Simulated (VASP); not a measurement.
# Pt4C in VASP: a series of runs

The runs below take Pt4C through single point, with PBEsol.

All numbers are computed with VASP 6.6.1; they aren't measurements. Logs are shortened: lines on timing, memory, paths and dates and some standing lists are left out, and cuts for length are marked.

## 1. The cell of the first run

The cell holds a slab with vacuum, 5 atoms: a = 2.770 Å, b = 3.918 Å, c = 21.097 Å, α = 90.00°, β = 90.00°, γ = 90.00°.

## 2. Single point, PBEsol, collinear spin

Contents of INCAR:

```
PREC     = Accurate       # precision mode
ENCUT    = 520            # plane-wave cutoff, eV
EDIFF    = 1E-6           # SCF threshold, eV
ISMEAR   = 0              # smearing method
SIGMA    = 0.1            # smearing width, eV
LREAL    = F              # projectors in reciprocal space
LASPH    = T              # aspherical terms in the spheres
NELM     = 200            # most SCF steps
ALGO     = Normal         # electronic algorithm
ISIF     = 2              # what is computed and relaxed
LWAVE    = F              # write WAVECAR
LCHARG   = F              # write CHGCAR
ISPIN    = 2              # spin polarisation
MAGMOM   = 0 0 0 0 2      # initial moments
LORBIT   = 11             # projections on sites
LMAXMIX  = 4              # l up to which the mixer works
LDIPOL   = T            
IDIPOL   = 3            
DIPOL    = 0.5 0.5 0.329
GGA      = PS             # functional
NBANDS   = 34             # bands
GGA_COMPAT= F            
NELMDL   = -8
```

Contents of KPOINTS:

```
Automatic mesh
0
Gamma
  10 7 1
```

Contents of POSCAR:

```
Pt4C
1.0
    2.7704032196      0.0000000000      0.0000000000
    0.0000000000      3.9179418064      0.0000000000
    0.0000000000      0.0000000000     21.0969749094
Pt C
4 1
Direct
    0.5000000000      0.5000000000      0.1896006426
    0.0000000000      0.0000000000      0.2552594214
    0.5000000000      0.5000000000      0.3256256435
    0.0000000000      0.0000000000      0.3837979115
    0.0000000000      0.3333333333      0.4913962762
```

Potentials or basis: VASP PAW PBE potentials, release 64 (Pt, C).

Run with:

```bash
cat potpaw_PBE.64/Pt/POTCAR potpaw_PBE.64/C/POTCAR > POTCAR
mpirun -np 1 vasp_std > vasp.out
```

OUTCAR:

```text
PREC = Accurate
   ENCUT = 520
   EDIFF = 1E-6
   ISMEAR = 0
   LREAL = F
   LASPH = T
   NELM = 200
   ISIF = 2
   ISPIN = 2
   LORBIT = 11
   GGA = PS
   NELMDL = -8

 ion  position               nearest neighbor table
   1  0.500  0.500  0.190-   2 2.77   2 2.77   2 2.77   2 2.77   3 2.87
   2  0.000  0.000  0.255-   4 2.71   1 2.77   1 2.77   1 2.77   1 2.77   3 2.82   3 2.82   3 2.82
                             3 2.82
   3  0.500  0.500  0.326-   4 2.69   4 2.69   4 2.69   4 2.69   2 2.82   2 2.82   2 2.82   2 2.82
                             1 2.87
   4  0.000  0.000  0.384-   5 2.62   3 2.69   3 2.69   3 2.69   3 2.69   2 2.71
   5  0.000  0.333  0.491-   4 2.62

  LATTYP: Found a simple orthorhombic cell.
 ALAT       =     2.7704032196
 B/A-ratio  =     1.4142135624
 C/A-ratio  =     7.6151279208

  Lattice vectors:

 A1 = (   2.7704032196,   0.0000000000,   0.0000000000)
 A2 = (   0.0000000000,   3.9179418064,   0.0000000000)
 A3 = (   0.0000000000,   0.0000000000,  21.0969749094)

Analysis of symmetry for initial positions (statically):
=====================================================================
 Subroutine PRICEL returns:
 Original cell was already a primitive cell.

 Routine SETGRP: Setting up the symmetry group for a
 simple orthorhombic supercell.

 Subroutine GETGRP returns: Found  2 space group operations
 (whereof  2 operations were pure point group operations)
 out of a pool of  8 trial point group operations.

The static configuration has the point symmetry C_1h.

Analysis of symmetry for dynamics (positions and initial velocities):
=====================================================================
 Subroutine PRICEL returns:
 Original cell was already a primitive cell.

 Routine SETGRP: Setting up the symmetry group for a
 simple orthorhombic supercell.

 Subroutine GETGRP returns: Found  2 space group operations
 (whereof  2 operations were pure point group operations)
 out of a pool of  8 trial point group operations.

The dynamic configuration has the point symmetry C_1h.

Analysis of structural, dynamic, and magnetic symmetry:
=====================================================================
 Subroutine PRICEL returns:
 Original cell was already a primitive cell.

 Routine SETGRP: Setting up the symmetry group for a
 simple orthorhombic supercell.

 Subroutine GETGRP returns: Found  2 space group operations
 (whereof  2 operations were pure point group operations)
 out of a pool of  8 trial point group operations.

The overall configuration has the point symmetry C_1h.

 Subroutine INISYM returns: Found  2 space group operations
 (whereof  2 operations are pure point group operations),
 and found     1 'primitive' translations

----------------------------------------------------------------------------------------

                                     Primitive cell

  volume of cell :     228.9924

  direct lattice vectors                    reciprocal lattice vectors
     2.770403220  0.000000000  0.000000000     0.360958287  0.000000000  0.000000000
     0.000000000  3.917941806  0.000000000     0.000000000  0.255236052  0.000000000
     0.000000000  0.000000000 21.096974909     0.000000000  0.000000000  0.047400161

  length of vectors
     2.770403220  3.917941806 21.096974909     0.360958287  0.255236052  0.047400161

  position of ions in fractional coordinates (direct lattice)
     0.500000000  0.500000000  0.189600643
     0.000000000  0.000000000  0.255259421
     0.500000000  0.500000000  0.325625643
     0.000000000  0.000000000  0.383797911
     0.000000000  0.333333333  0.491396276

  ion indices of the primitive-cell ions
   primitive index   ion index
                 1           1
                 2           2
                 3           3
                 4           4
                 5           5

----------------------------------------------------------------------------------------

 KPOINTS: Automatic mesh

Automatic generation of k-mesh.
 Grid dimensions read from file:
 generate k-points for:   10    7    1

 Generating k-lattice:

  Cartesian coordinates                     Fractional coordinates (reciprocal lattice)
     0.036095829  0.000000000  0.000000000     0.100000000  0.000000000  0.000000000
     0.000000000  0.036462293  0.000000000     0.000000000  0.142857143  0.000000000
     0.000000000  0.000000000  0.047400161     0.000000000  0.000000000  1.000000000

  Length of vectors
     0.036095829  0.036462293  0.047400161

  Shift w.r.t. Gamma in fractional coordinates (k-lattice)
     0.000000000  0.000000000  0.000000000

 Subroutine IBZKPT returns following result:
 ===========================================

 Found     24 irreducible k-points:

 Following reciprocal coordinates:
            Coordinates               Weight
  0.000000  0.000000  0.000000      1.000000
  0.100000  0.000000  0.000000      2.000000
  0.200000  0.000000  0.000000      2.000000
  0.300000  0.000000  0.000000      2.000000
  0.400000  0.000000  0.000000      2.000000
  0.500000  0.000000  0.000000      1.000000
[... 16 lines left out ...]
  0.400000  0.428571  0.000000      4.000000
  0.500000  0.428571  0.000000      2.000000
   k-points           NKPTS =     24   k-points in BZ     NKDIM =     24   number of bands    NBANDS=     34
   number of dos      NEDOS =    301   number of ions     NIONS =      5
   total plane-waves  NPLWV = 115200
   dimension x,y,z NGX =    24 NGY =   30 NGZ =  160
   dimension x,y,z NGXF=    48 NGYF=   60 NGZF=  320
   ions per type =               4   1
   NGX,Y,Z   is equivalent  to a cutoff of  14.40, 12.73, 12.61 a.u.
   NGXF,Y,Z  is equivalent  to a cutoff of  28.80, 25.46, 25.22 a.u.
 SYSTEM =  unknown system
   PREC   = accura    normal or accurate (medium, high low for compatibility)
   ISTART =      0    job   : 0-new  1-cont  2-samecut
   ICHARG =      2    charge: 1-file 2-atom 10-const
   ISPIN  =      2    spin polarized calculation?
   LNONCOLLINEAR =      F non collinear calculations
   LSORBIT =      F    spin-orbit coupling
   LASPH  =      T    aspherical Exc in radial PAW
   ENCUT  =  520.0 eV  38.22 Ry    6.18 a.u.   5.15  7.28 39.23*2*pi/ulx,y,z
   NELM   =    200;   NELMIN=  2; NELMDL= -8     # of ELM steps
   EDIFF  = 0.1E-05   stopping-criterion for ELM
   LREAL  =      F    real-space projection
   EDIFFG = 0.1E-04   stopping-criterion for IOM
   NSW    =      0    number of steps for IOM
   IBRION =     -1    ionic relax: 0-MD 1-quasi-New 2-CG
   NFREE  =      0    steps in history (QN), initial steepest desc. (CG)
   ISIF   =      2    stress and relaxation
   ISYM   =      2    0-nonsym 1-usesym 2-fastsym
   POTIM  = 0.5000    time-step for ionic-motion
   TEBEG  =    0.0;   TEEND  =   0.0 temperature during run
   PSTRESS=    0.0 pullay stress
   NELECT =      44.0000    total number of electrons
   NUPDOWN=      -1.0000    fix difference up-down
   EMIN   =  10.00;   EMAX   =-10.00  energy-range for DOS
   EFERMI =   0.00;   METHOD = LEGACY
   ISMEAR =     0;   SIGMA  =   0.10  broadening in eV -4-tet -1-fermi 0-gaus
   EFERMI_NEDOS =   21; number of points for ismear=-14 and -15
   IALGO  =     38    algorithm
   IMIX   =      4    mixing-type and parameters
     AMIX     =   0.40;   BMIX     =  1.00
     AMIX_MAG =   1.60;   BMIX_MAG =  1.00
  volume/ion in A,a.u.               =      45.80       309.06
  Fermi-wavevector in a.u.,A,eV,Ry     =   0.944681  1.785189 12.142150  0.892423
  Thomas-Fermi vector in A             =   2.072510
   LORBIT       =     11    0 simple, 1 ext, 2 COOP (PROOUT), +10 PAW based schemes
   GGA     = PS    functional components
   LHFCALC =     F    Hartree Fock is set to
   AEXX    =    0.0000 exact exchange contribution
   IVDW    =     0    specifies the selected vdW correction
   LEPSILON=     F    determine dielectric tensor
   LRPA    =     F    only Hartree local field effects (RPA)
 spin polarized calculation
 Gauss-broadening in eV      SIGMA  =   0.10
  energy-cutoff  :      520.00
  volume of cell :      228.99
 maximum number of plane-waves:      6232
 NGX is ok and might be reduce to    24

 dipolmoment           0.000000      0.000000     -0.089613 electrons x Angstroem

 number of electron      43.9999999 magnetization       0.2998609

 dipolmoment           0.000000      0.000000      0.027351 electrons x Angstroem

 Free energy of the ion-electron system (eV)
  ---------------------------------------------------
  ext. energy  EPLUGINS =         0.00000000
  ---------------------------------------------------
  free energy    TOTEN  =       -28.32191723 eV

  energy without entropy =      -28.28078397  energy(sigma->0) =      -28.30135060

 E-fermi :  -1.0195     XC(G=0):  -5.2240

 val. band max:       -1.0260566462   @ k =   0.0000   0.2857   0.0000
 cond. band min:      -1.0069770428   @ k =   0.2000   0.1429   0.0000
 fundamental gap:      0.0190796034
 Fermi energy:        -1.0194547927

 spin component 1

 k-point     1 :       0.0000    0.0000    0.0000
  band No.  band energies     occupation
      1     -10.5879      1.00000
      2      -9.7720      1.00000
      3      -7.4357      1.00000
      4      -7.3676      1.00000
      5      -6.2854      1.00000
      6      -6.2247      1.00000
[... 26 lines left out ...]
     33       6.9478      0.00000
     34       7.3218      0.00000
[... 819 lines left out ...]
      3      -7.0726      1.00000
      4      -6.0553      1.00000
      5      -5.7904      1.00000
      6      -5.5845      1.00000
[... 26 lines left out ...]
     33       7.7827      0.00000
     34       8.5878      0.00000
 Fermi energy:        -1.0194547927

 spin component 2

 k-point     1 :       0.0000    0.0000    0.0000
  band No.  band energies     occupation
      1     -10.2290      1.00000
      2      -9.5671      1.00000
      3      -7.4310      1.00000
      4      -7.3855      1.00000
      5      -6.3072      1.00000
      6      -6.2385      1.00000
[... 26 lines left out ...]
     33       6.9870      0.00000
     34       7.3856      0.00000
[... 820 lines left out ...]
      4      -6.0741      1.00000
      5      -5.8006      1.00000
      6      -5.6093      1.00000
[... 26 lines left out ...]
     33       7.8438      0.00000
     34       8.6080      0.00000

------------------------ aborting loop because EDIFF is reached ----------------------------------------

 vacuum level on the upper side and lower side of the slab       (xc-potential included)         0.037        -0.396

  FORCE on cell =-STRESS in cart. coord.  units (eV):
  Direction    XX          YY          ZZ          XY          YZ          ZX
  --------------------------------------------------------------------------------------
  -------------------------------------------------------------------------------------
  Total      -10.5611705     -8.1205679     -7.2265961      0.0000000     -2.1875537      0.0000000
  in kB      -73.8926915    -56.8166775    -50.5618798      0.0000000    -15.3055222      0.0000000
  external PRESSURE =     -60.4237496 kB  Pullay stress =       0.0000000 kB

 VOLUME and BASIS-vectors are now :
 -----------------------------------------------------------------------------
  energy-cutoff  :      520.00
  volume of cell :      228.99
      direct lattice vectors                 reciprocal lattice vectors
     2.770403220  0.000000000  0.000000000     0.360958287  0.000000000  0.000000000
     0.000000000  3.917941806  0.000000000     0.000000000  0.255236052  0.000000000
     0.000000000  0.000000000 21.096974909     0.000000000  0.000000000  0.047400161

 POSITION                                       TOTAL-FORCE (eV/Angst)
 -----------------------------------------------------------------------------------
      1.38520      1.95897      4.00000         0.000000      0.011437      0.972697
      0.00000      0.00000      5.38520         0.000000     -0.112238     -0.897411
      1.38520      1.95897      6.86972         0.000000      0.108720     -0.154287
      0.00000      0.00000      8.09697         0.000000      1.010392      2.638468
      0.00000      1.30598     10.36697         0.000000     -1.018310     -2.559468
 -----------------------------------------------------------------------------------
    total drift:                                0.000000      0.000113      0.000158

  FREE ENERGIE OF THE ION-ELECTRON SYSTEM (eV)
  ---------------------------------------------------
  free  energy   TOTEN  =       -28.3219172315 eV

  energy  without entropy=      -28.2807839724  energy(sigma->0) =      -28.30135060

 vacuum level on the upper side and lower side of the slab         4.887         4.440

 total charge

# of ion       s       p       d       tot
------------------------------------------
    1        0.598   0.347   8.053   8.998
    2        0.623   0.561   7.980   9.164
    3        0.634   0.579   7.994   9.207
    4        0.634   0.469   7.971   9.074
    5        1.049   0.870   0.000   1.920
--------------------------------------------------
tot          3.539   2.826  31.998  38.363

 magnetization (x)

# of ion       s       p       d       tot
------------------------------------------
    1        0.003   0.002  -0.006  -0.001
    2        0.000   0.001  -0.036  -0.035
    3        0.001   0.001  -0.039  -0.037
    4       -0.004   0.001  -0.086  -0.090
    5        0.010   0.220   0.000   0.230
--------------------------------------------------
tot          0.010   0.225  -0.167   0.068
```

Run time: 29 min. Hardware: 1 thread of Intel Xeon Platinum 8259CL at 2.50GHz (Skylake/Cascade Lake), shared host; peak memory 0.58 GiB.

Results:

| Quantity | Value |
| --- | --- |
| Free energy | -28.3219 eV |
| Largest force | 2.825 eV/Å |
| Net moment | 0.30 μB per cell |
| Site moments | Pt -0.00, -0.04, -0.09 (each value once); C +0.23 μB |
| Valence electrons inside the program's atomic spheres | Pt 9.00, 9.16, 9.21, 9.07; C 1.92 |

Forces in eV/Å, atoms in the order of the input:
```
Pt   0.000  0.011  0.973
Pt   0.000 -0.112 -0.897
Pt   0.000  0.109 -0.154
Pt   0.000  1.010  2.638
C    0.000 -1.018 -2.559
```

Caveat: a moment this small can come from the mesh or the smearing; the PAW data sets were made with another functional, which shifts forces and pressure a little; spin-orbit coupling is left out, which moves the levels of the heavy elements.

(Continued in part 2 of 2.)
